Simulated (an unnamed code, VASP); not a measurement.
# Zr3O in VASP and in the unnamed code

File INCAR:

```
SYSTEM = Zr3O
  PREC = Accurate
  ENCUT = 520
  EDIFF = 1E-6
  ISMEAR = 0
  SIGMA = 0.15
  LREAL = .False.
  LASPH = .True.
  NELM = 80
  ALGO = Fast
  ISIF = 2
  LWAVE = .False.
  LCHARG = .False.
  GGA = PS
  NBANDS = 52
```

Contents of KPOINTS:

```
regular mesh
0
Gamma
  12 12 8
  0 0 0
```

The input POSCAR:

```
Zr3O
1.0
    5.5833920356      0.0000000000      0.0000000000
   -2.7916960178      4.8353593421      0.0000000000
    0.0000000000      0.0000000000      4.7434584148
Zr O
6 2
Direct
    0.3393912867      0.0000000000      0.0000000000
    0.3393912867      0.3393912867      0.5000000000
    0.0000000000      0.3393912867      0.0000000000
    0.6606087133      0.0000000000      0.5000000000
    0.6606087133      0.6606087133      0.0000000000
    0.0000000000      0.6606087133      0.5000000000
    0.3333333333      0.6666666667      0.2500000000
    0.6666666667      0.3333333333      0.7500000000
```

Input for the unnamed code:

```yaml
crystal:
  lattice:
    - [5.5833920356, 0.0, 0.0]
    - [-2.7916960178, 4.8353593421, 0.0]
    - [0.0, 0.0, 4.7434584148]
  atoms:
    - { symbol: Zr, position: [0.3393912867, 0.0, 0.0] }
    - { symbol: Zr, position: [0.3393912867, 0.3393912867, 0.5] }
    - { symbol: Zr, position: [0.0, 0.3393912867, 0.0] }
    - { symbol: Zr, position: [0.6606087133, 0.0, 0.5] }
    - { symbol: Zr, position: [0.6606087133, 0.6606087133, 0.0] }
    - { symbol: Zr, position: [0.0, 0.6606087133, 0.5] }
    - { symbol: O, position: [0.3333333333, 0.6666666667, 0.25] }
    - { symbol: O, position: [0.6666666667, 0.3333333333, 0.75] }
basis:
  ecutwfc: 420
kpoints:
  mp_grid: { grid: [12, 12, 8] }
hamiltonian:
  xc: pbesol
scf:
  occupations: { method: gaussian, width: 0.15 }
output:
  forces: true
  stress: true
  eigenvalues: true
```

Change from the starting cell: strain +0.000 along x and y, -0.080 along z, atoms carried along.

Alike in both runs: task single point; functional PBEsol; k mesh 12 × 12 × 8; occupations gaussian, width 0.15 eV; no spin polarisation.

|  | VASP | unnamed code |
| --- | --- | --- |
| version | VASP 6.6.1 | unnamed code |
| potentials or method | VASP PAW PBE potentials, release 64 (Zr_sv, O) | scalar-relativistic, plane waves, PAW |
| plane-wave cutoff (eV) | 520 | 420 |
| valence electrons in the cell | 84 | 84 |

The unnamed code gave:

```
gap on the k mesh at the Fermi level (eV)                     : none
pressure (GPa)                                                : 14.9
traceless stress, the component that is largest in VASP (GPa) : 10.17
rms of the force components (eV/Å)                            : 0.114
```

Problem. Estimate VASP's values.

Solution. gap on the k mesh at the Fermi level (eV): none; pressure (GPa): 15.2; traceless stress, the component that is largest in VASP (GPa): 10.17; rms of the force components (eV/Å): 0.125.

VASP's potentials were made for PBE, not for PBEsol. Atom by atom the forces differ by 0.010 eV/Å (rms over components). A gap of «none» marks a metal or a gap that the smearing closes.

How long it took:

|  | VASP | unnamed code |
| --- | --- | --- |
| wall time | not given | 12 s |
| run on | 1 core | 2 threads |
| processor | virtual AMD Turin | Intel Xeon 6975P-C (Granite Rapids) |
| launch command | `mpirun -np 1 vasp_std > vasp.out` | `dft run input.yaml --threads 2 --pin off --max-ram 5120MiB --backend cpu --events-out ev --progress --plain --runs-dir out` |

Each run was timed once on a host shared with other jobs, which can slow it. A time includes anything else that the run computed. The unnamed code was a development build. These times show the scale of the cost.
